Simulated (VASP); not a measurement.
Set up this calculation in VASP 6.6.1, as the native input.

```
Task                   : single point
Functional             : LDA
Potentials or basis    : VASP PAW LDA potentials, release 64 (Cr_pv)
Cutoff                 : 520 eV
k mesh                 : 10 × 10 × 10
Occupations            : gaussian, width 0.1 eV
Spin                   : no spin polarisation
Dipole correction      : no
Further INCAR settings : ALGO = Fast; EDIFF = 1e-06; NBANDS = 12
```

The structure of Cr lies in POSCAR:

```
Cr
1.0
   -1.3950595363      1.3950595363      1.3950595363
    1.3950595363     -1.3950595363      1.3950595363
    1.3950595363      1.3950595363     -1.3950595363
Cr
1
Direct
    0.0000000000      0.0000000000      0.0000000000
```

These files were run (other wordings do the same):

INCAR

```
ALGO = Fast
EDIFF = 1E-6
ENCUT = 520
ISIF = 2
ISMEAR = 0
LASPH = T
LCHARG = F
LREAL = F
LWAVE = F
NBANDS = 12
NELM = 80
PREC = Accurate
SIGMA = 0.1
```

KPOINTS

```
k-points
0
Gamma
  10 10 10
```

Potentials or basis: VASP PAW LDA potentials, release 64 (Cr_pv).

The run is started by

```bash
$ cat potpaw_LDA.64/Cr_pv/POTCAR > POTCAR
$ mpirun -np 1 vasp_std > vasp.out
```

It gave:

* Pressure: 0.0 GPa
* Band gap on the k mesh: zero (band 6 reaches 14.38 eV, above the bottom of band 7 at 10.69 eV)

Caveat: the run has no spin polarisation.

Run time: 5.2 s on 1 thread of Intel(R) Xeon(R) Platinum 8259CL CPU @ 2.50GHz (Skylake/Cascade Lake), with other jobs on the host, peak memory 0.11 GiB.
